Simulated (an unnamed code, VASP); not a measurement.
**One calculation of Fe3W, two programs**

```xyz
4
Lattice="3.6336 0.0000 0.0000 0.0000 3.6336 0.0000 0.0000 0.0000 3.6336" Properties=species:S:1:pos:R:3 pbc="T T T"
Fe    0.0000    1.8168    1.8168
Fe    1.8168    0.0000    1.6168
Fe    1.8168    1.8168    0.0000
W     0.0000    0.0000    0.0000
```

Alike in both runs: task single point; functional LDA; k mesh 6 × 6 × 6; occupations fermi-dirac, width 0.05 eV; collinear spin.

|  | VASP | unnamed code |
| --- | --- | --- |
| version | VASP 6.6.1 | unnamed code |
| potentials or method | VASP PAW LDA potentials, release 64 (Fe, W_sv), cutoff 520 eV | plane waves, PAW |
| valence electrons in the cell | 38 | 62 |

|  | VASP | unnamed code | unnamed code less VASP |
| --- | --- | --- | --- |
| rms of the force components (eV/Å) | 0.468 | 0.460 | -0.0077 |
| net moment per atom (μB) | 0.29 | 0.33 | +0.040 |
| size of the moment on the site where the two differ most (μB) | 0.63 | 0.77 | +0.138 |

LDA's correlation is that of Perdew and Zunger in VASP and of Perdew and Wang (1992) in the unnamed code. Site moments also hang on the region over which each program counts them. Atom by atom the forces differ by 0.011 eV/Å (rms over components). VASP's potentials hold 38 valence electrons a cell and the unnamed code's 62, so a difference there can come from the potentials and not from the codes.

Neither program's run includes spin-orbit coupling.
